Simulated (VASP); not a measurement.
Crystal: BN.

```
B N
1.0
     0.00000    3.49532    2.16609
     1.25163    0.00000    2.16609
     1.25163    3.49532    0.00000
B N
1 1
Direct
  0.00005 0.00005 0.99995
  0.66665 0.66665 0.33335
```

- Program: VASP 6.6.1
- Task: relaxation of cell and atoms
- Functional: LDA
- Potentials or basis: VASP PAW LDA potentials, release 64 (B, N)
- Cutoff: 600 eV
- k mesh: 8 × 8 × 8
- Occupations: gaussian, width 0.02 eV
- Spin: no spin polarisation

At the start: pressure -4.0 GPa; volume 9.48 Å³/atom.

Problem. Where does the relaxation end?

Solution. Over 26 steps the energy falls by 5.1 meV/atom and the volume is 8.71 Å³/atom (-8.1 %); space group Fmm2 (No. 42, to 0.1 Å) before and after.

The path:
```
step  energy change (eV)  largest force (eV/Å)  pressure (GPa)  volume (Å³)
   1              0.0000                0.0106           -3.95        18.95
   2              0.0089                0.0373            6.96        18.32
   3             -0.0034                0.0044           -0.38        18.73
   4             -0.0034                0.0047           -0.30        18.73
   5             -0.0039                0.0126           -0.29        18.66
   6             -0.0054                0.0646           -0.23        18.47
   7             -0.0077                0.1695           -0.10        18.08
   8             -0.0084                0.3837            0.37        17.30
   9             -0.0089                0.2857            0.12        17.65
  10             -0.0090                0.2684            0.12        17.64
  11             -0.0094                0.2169            0.10        17.59
  12             -0.0100                0.1146            0.08        17.49
  13             -0.0100                0.0870            0.06        17.29
  14             -0.0102                0.0141            0.07        17.39
  15             -0.0102                0.0087            0.07        17.39
  16             -0.0102                0.0080            0.06        17.39
  17             -0.0102                0.0059            0.03        17.39
  18             -0.0102                0.0016           -0.03        17.41
  19             -0.0102                0.0009           -0.04        17.41
  20             -0.0102                0.0004           -0.05        17.41
  21             -0.0102                0.0004           -0.04        17.41
  22             -0.0102                0.0007           -0.04        17.41
  23             -0.0102                0.0015           -0.02        17.41
  24             -0.0102                0.0051            0.00        17.41
  25             -0.0102                0.0041           -0.01        17.41
  26             -0.0102                0.0010            0.01        17.41
```

Final structure:
```
CELL_PARAMETERS angstrom
0.00000 3.24479 2.15401
1.24582 0.00000 2.15401
1.24582 3.24479 0.00000
ATOMIC_POSITIONS crystal
B 0.00014 0.00014 0.99986
N 0.66656 0.66656 0.33344
```

Run time: the LDA cell relaxation behind this (2 atoms in its input) took 4.8 min (wall time) on one MPI rank of Intel Xeon Platinum 8375C (Ice Lake). Launch command: `mpirun -np 1 vasp_std > vasp.out`. The host was shared, so the time is rough.
